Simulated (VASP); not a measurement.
# Fe2O3 (R-3c) in VASP: single point with PBE

Aim: the single point of Fe2O3 with PBE.

Program: VASP 6.6.1. These are calculated values, not measurements. Logs are shortened: lines on timing, memory, paths and dates and some standing lists are left out, and cuts for length are marked.

## 1. The cell of the first run

Symmetry: R-3c, No. 167, trigonal system. The conventional cell has a = 4.773 Å, b = 4.773 Å, c = 13.304 Å, α = 90.00°, β = 90.00°, γ = 120.00°. Within 2.6 Å of Fe (site symmetry 3) lie 6 O at 1.89 to 1.96 Å and 1 Fe at 2.54 Å. O (site symmetry 2) has 4 Fe at 1.89 to 1.96 Å and 12 O at 2.59 to 2.84 Å within 2.9 Å.

## 2. Single point, PBE

Contents of INCAR:

```
PREC = Accurate
ENCUT = 600
EDIFF = 1E-6
ISMEAR = 0
SIGMA = 0.05
LREAL = False
LASPH = True
NELM = 120
ALGO = Normal
ISIF = 2
LWAVE = False
LCHARG = True
GGA = PE
LELF = True
LVHAR = True
NBANDS = 45
GGA_COMPAT = False
```

Contents of KPOINTS:

```
Automatic mesh
0
Gamma
  6 6 6
```

Contents of POSCAR:

```
Fe2O3
1.0
    2.3865028533      1.3778480648      4.4345385293
   -2.3865028533      1.3778480648      4.4345385293
    0.0000000000     -2.7556961296      4.4345385293
Fe O
4 6
Direct
    0.3454541915      0.3454541915      0.3454541915
    0.1545458085      0.1545458085      0.1545458085
    0.6545458085      0.6545458085      0.6545458085
    0.8454541915      0.8454541915      0.8454541915
    0.5632180992      0.9367819008      0.2500000000
    0.2500000000      0.5632180992      0.9367819008
    0.9367819008      0.2500000000      0.5632180992
    0.4367819008      0.0632180992      0.7500000000
    0.7500000000      0.4367819008      0.0632180992
    0.0632180992      0.7500000000      0.4367819008
```

Potentials or basis: VASP PAW PBE potentials, release 64 (Fe, O).

The run is started by

```console
$ cat potpaw_PBE.64/Fe/POTCAR potpaw_PBE.64/O/POTCAR > POTCAR
$ mpirun -np 1 vasp_std > vasp.out
```

OUTCAR:

```text
PREC = Accurate
   ENCUT = 600
   EDIFF = 1E-6
   ISMEAR = 0
   LREAL = False
   LASPH = True
   NELM = 120
   ISIF = 2
   GGA = PE

 ion  position               nearest neighbor table
   1  0.345  0.345  0.345-  10 1.89   8 1.89   9 1.89   5 1.96   7 1.96   6 1.96   2 2.54   3 2.77
                             3 2.77   3 2.77
   2  0.155  0.155  0.155-   9 1.89   8 1.89  10 1.89   5 1.96   7 1.96   6 1.96   1 2.54   4 2.77
                             4 2.77   4 2.77
   3  0.655  0.655  0.655-   7 1.89   5 1.89   6 1.89   8 1.96   9 1.96  10 1.96   4 2.54   1 2.77
                             1 2.77   1 2.77
   4  0.845  0.845  0.845-   6 1.89   5 1.89   7 1.89   8 1.96   9 1.96  10 1.96   3 2.54   2 2.77
                             2 2.77   2 2.77
   5  0.563  0.937  0.250-   3 1.89   4 1.89   1 1.96   2 1.96
   6  0.250  0.563  0.937-   4 1.89   3 1.89   1 1.96   2 1.96
   7  0.937  0.250  0.563-   3 1.89   4 1.89   1 1.96   2 1.96
   8  0.437  0.063  0.750-   1 1.89   2 1.89   3 1.96   4 1.96
   9  0.750  0.437  0.063-   2 1.89   1 1.89   3 1.96   4 1.96
  10  0.063  0.750  0.437-   1 1.89   2 1.89   3 1.96   4 1.96

  LATTYP: Found a trigonal (rhomboedric) cell.
 ALAT       =     5.2210145687
 COS(alpha) =     0.5821272017

  Lattice vectors:

 A1 = (   2.3865028533,   1.3778480648,   4.4345385293)
 A2 = (  -2.3865028533,   1.3778480648,   4.4345385293)
 A3 = (   0.0000000000,  -2.7556961296,   4.4345385293)

Analysis of symmetry for initial positions (statically):
=====================================================================
 Subroutine PRICEL returns:
 Original cell was already a primitive cell.

 Routine SETGRP: Setting up the symmetry group for a
 trigonal (rhombohedral) supercell.

 Subroutine GETGRP returns: Found 12 space group operations
 (whereof  6 operations were pure point group operations)
 out of a pool of 12 trial point group operations.

The static configuration has the point symmetry S_6 .
 The point group associated with its full space group is D_3d.

Analysis of symmetry for dynamics (positions and initial velocities):
=====================================================================
 Subroutine PRICEL returns:
 Original cell was already a primitive cell.

 Routine SETGRP: Setting up the symmetry group for a
 trigonal (rhombohedral) supercell.

 Subroutine GETGRP returns: Found 12 space group operations
 (whereof  6 operations were pure point group operations)
 out of a pool of 12 trial point group operations.

The dynamic configuration has the point symmetry S_6 .
[... 127 lines left out ...]
   NELECT =      68.0000    total number of electrons
   NUPDOWN=      -1.0000    fix difference up-down
   EMIN   =  10.00;   EMAX   =-10.00  energy-range for DOS
   EFERMI =   0.00;   METHOD = LEGACY
   ISMEAR =     0;   SIGMA  =   0.05  broadening in eV -4-tet -1-fermi 0-gaus
   EFERMI_NEDOS =   21; number of points for ismear=-14 and -15
   IALGO  =     38    algorithm
   IMIX   =      4    mixing-type and parameters
     AMIX     =   0.40;   BMIX     =  1.00
     AMIX_MAG =   1.60;   BMIX_MAG =  1.00
  volume/ion in A,a.u.               =       8.75        59.04
  Fermi-wavevector in a.u.,A,eV,Ry     =   1.505186  2.844389 30.825150  2.265585
  Thomas-Fermi vector in A             =   2.616068
   LORBIT       =      0    0 simple, 1 ext, 2 COOP (PROOUT), +10 PAW based schemes
   GGA     = PE    functional components
   LHFCALC =     F    Hartree Fock is set to
   AEXX    =    0.0000 exact exchange contribution
   IVDW    =     0    specifies the selected vdW correction
   LEPSILON=     F    determine dielectric tensor
   LRPA    =     F    only Hartree local field effects (RPA)
 non-spin polarized calculation
 Gauss-broadening in eV      SIGMA  =   0.05
  energy-cutoff  :      600.00
  volume of cell :       87.49
 maximum number of plane-waves:      2951
 NGX is ok and might be reduce to    42

 number of electron      68.0000005 magnetization

 Free energy of the ion-electron system (eV)
  ---------------------------------------------------
  ext. energy  EPLUGINS =         0.00000000
  ---------------------------------------------------
  free energy    TOTEN  =       -74.00348072 eV

  energy without entropy =      -73.98091039  energy(sigma->0) =      -73.99219556

 E-fermi :   5.3105     XC(G=0): -12.4392

 val. band max:        5.3104340018   @ k =   0.5000   0.1667  -0.0000
 cond. band min:       5.3224332061   @ k =   0.5000   0.3333  -0.0000
 fundamental gap:      0.0119992043
 Fermi energy:         5.3105387935

 k-point     1 :       0.0000    0.0000    0.0000
  band No.  band energies     occupation
      1     -15.5780      2.00000
      2     -13.6993      2.00000
      3     -13.6704      2.00000
      4     -13.6704      2.00000
      5     -13.5262      2.00000
      6     -13.5262      2.00000
[... 1141 lines left out ...]
     44       8.0551      0.00000
     45      14.9726      0.00000

 [... further k-points ...]

------------------------ aborting loop because EDIFF is reached ----------------------------------------

  FORCE on cell =-STRESS in cart. coord.  units (eV):
  Direction    XX          YY          ZZ          XY          YZ          ZX
  --------------------------------------------------------------------------------------
  -------------------------------------------------------------------------------------
  Total       -0.4639424     -0.4639424      0.0210003      0.0000000      0.0000000      0.0000000
  in kB       -8.4959442     -8.4959442      0.3845678      0.0000000      0.0000000      0.0000000
  external PRESSURE =      -5.5357735 kB  Pullay stress =       0.0000000 kB

 VOLUME and BASIS-vectors are now :
 -----------------------------------------------------------------------------
  energy-cutoff  :      600.00
  volume of cell :       87.49
      direct lattice vectors                 reciprocal lattice vectors
     2.386502853  1.377848065  4.434538529     0.209511587  0.120961571  0.075167536
    -2.386502853  1.377848065  4.434538529    -0.209511587  0.120961571  0.075167536
     0.000000000 -2.755696130  4.434538529     0.000000000 -0.241923142  0.075167536

 POSITION                                       TOTAL-FORCE (eV/Angst)
 -----------------------------------------------------------------------------------
      0.00000      0.00000      4.59579        -0.000000      0.000000      0.199906
      0.00000      0.00000      2.05602        -0.000000      0.000000     -0.199906
      0.00000      0.00000      8.70783        -0.000000      0.000000     -0.199906
      0.00000      0.00000     11.24760        -0.000000      0.000000      0.199906
     -0.89151      1.37785      7.76044         0.242602      0.000000      0.000000
     -0.74750     -1.46100      7.76044        -0.121301      0.210100      0.000000
      1.63901      0.08315      7.76044        -0.121301     -0.210100      0.000000
      0.89151     -1.37785      5.54317        -0.242602      0.000000      0.000000
      0.74750      1.46100      5.54317         0.121301     -0.210100      0.000000
     -1.63901     -0.08315      5.54317         0.121301      0.210100      0.000000
 -----------------------------------------------------------------------------------
    total drift:                               -0.000000      0.000000     -0.000000

  FREE ENERGIE OF THE ION-ELECTRON SYSTEM (eV)
  ---------------------------------------------------
  free  energy   TOTEN  =       -74.0034807249 eV

  energy  without entropy=      -73.9809103895  energy(sigma->0) =      -73.99219556
```

OSZICAR:

```text
N       E                     dE             d eps       ncg     rms          rms(c)
DAV:   1     0.884288850475E+03    0.88429E+03   -0.34642E+04  2880   0.207E+03
DAV:   2     0.664290539665E+02   -0.81786E+03   -0.75817E+03  2995   0.500E+02
DAV:   3    -0.824495292237E+02   -0.14888E+03   -0.13849E+03  3516   0.235E+02
DAV:   4    -0.921305036976E+02   -0.96810E+01   -0.93936E+01  3364   0.604E+01
DAV:   5    -0.924661908738E+02   -0.33569E+00   -0.33504E+00  3678   0.109E+01    0.439E+01
DAV:   6    -0.899630054714E+02    0.25032E+01   -0.14537E+02  3855   0.134E+02    0.501E+01
DAV:   7    -0.749592595118E+02    0.15004E+02   -0.84678E+01  3821   0.153E+02    0.174E+01
DAV:   8    -0.742165697535E+02    0.74269E+00   -0.13625E+01  3932   0.313E+01    0.535E+00
DAV:   9    -0.740021739621E+02    0.21440E+00   -0.11055E+00  4482   0.994E+00    0.950E-01
DAV:  10    -0.740038041189E+02   -0.16302E-02   -0.19462E-01  3177   0.562E+00    0.838E-01
DAV:  11    -0.740035786313E+02    0.22549E-03   -0.83942E-03  4083   0.158E+00    0.228E-01
DAV:  12    -0.740035364232E+02    0.42208E-04   -0.22493E-03  3956   0.765E-01    0.120E-01
DAV:  13    -0.740034951630E+02    0.41260E-04   -0.66002E-04  3397   0.421E-01    0.372E-02
DAV:  14    -0.740034801231E+02    0.15040E-04   -0.63810E-05  3476   0.139E-01    0.151E-02
DAV:  15    -0.740034812180E+02   -0.10949E-05   -0.12797E-05  3135   0.287E-02    0.675E-03
DAV:  16    -0.740034807249E+02    0.49311E-06   -0.48278E-07  1695   0.454E-03
   1 F= -.74003481E+02 E0= -.73992196E+02  d E =-.225703E-01
```

Wall time 4.3 min (1 thread of Intel Xeon 8481C, shared host); peak memory 0.31 GiB.

What came out:

| Quantity | Value |
| --- | --- |
| Free energy | -74.0035 eV |
| Pressure | -0.6 GPa |
| Largest force | 0.243 eV/Å |
| Band gap on the k mesh | zero (bands 34 and 35 overlap by 0.36 eV) |

Forces in eV/Å, atoms in the order of the input:
```
Fe   0.000  0.000  0.200
Fe   0.000  0.000 -0.200
Fe   0.000  0.000 -0.200
Fe   0.000  0.000  0.200
O    0.243  0.000  0.000
O   -0.121  0.210  0.000
O   -0.121 -0.210  0.000
O   -0.243  0.000  0.000
O    0.121 -0.210  0.000
O    0.121  0.210  0.000
```

Caveat: the run has no spin polarisation; semilocal functionals often make such compounds metallic where correlation or magnetic order opens a gap, which also shifts bond lengths. With open d or f shells a metallic result of PBE can be an artefact of self-interaction; +U or a hybrid may open a gap.
